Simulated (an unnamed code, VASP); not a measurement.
# Cd2InGaO4 in VASP and in the unnamed code

```
Cd In Ga O
1.0
     4.45021    0.00000    0.00000
     0.00000    4.45021    0.00000
     0.00000    0.00000    5.30643
Cd In Ga O
2 1 1 4
Direct
  0.50000 0.50000 0.25000
  0.50000 0.50000 0.75000
  0.00000 0.00000 0.00000
  0.00000 0.00000 0.50000
  0.50000 0.00000 0.00000
  0.00000 0.50000 0.00000
  0.50000 0.00000 0.50000
  0.00000 0.50000 0.50000
```

Alike in both runs: task single point; functional PBE; k mesh 4 × 4 × 4; occupations gaussian, width 0.1 eV; collinear spin.

|  | VASP | unnamed code |
| --- | --- | --- |
| version | VASP 6.6.1 | unnamed code |
| potentials or method | VASP PAW PBE potentials, release 64 (Cd, In_d, Ga_d, O) | scalar-relativistic, plane waves, PAW |
| plane-wave cutoff (eV) | 520 | 420 |
| valence electrons in the cell | 74 | 90 |

```csv
,VASP,unnamed code,unnamed code less VASP
gap on the k mesh at the Fermi level (eV),none,none,-
pressure (GPa),1.9,1.3,-0.64
"traceless stress, the component that is largest in VASP (GPa)",30.69,30.68,-0.009
rms of the force components (eV/Å),0.071,0.071,-0.0006
net moment per atom (μB),0.04,0.04,+0.001
size of the moment on the site where the two differ most (μB),0.07,0.02,-0.049
```

Site moments also hang on the region over which each program counts them. Atom by atom the forces differ by 0.001 eV/Å (rms over components). A gap of «none» marks a metal or a gap that the smearing closes. The functional is the same, so the differences come from potentials, cutoffs and numerics. VASP's potentials hold 74 valence electrons a cell and the unnamed code's 90, so a difference there can come from the potentials and not from the codes. The unnamed code's warnings: seeded moment not kept.

Cost of the runs:

- unnamed code: 45 s of wall time on 1 thread of an Intel Xeon at 2.5 GHz (Skylake/Cascade Lake), started by `dft run input.yaml --threads 1 --pin off --max-ram 2560MiB --backend cpu --events-out ev --progress --plain --runs-dir out`.

Each time is that of a single run on a shared host, so it is rough. A run may also have computed things that aren't shown. The unnamed code was a development build.
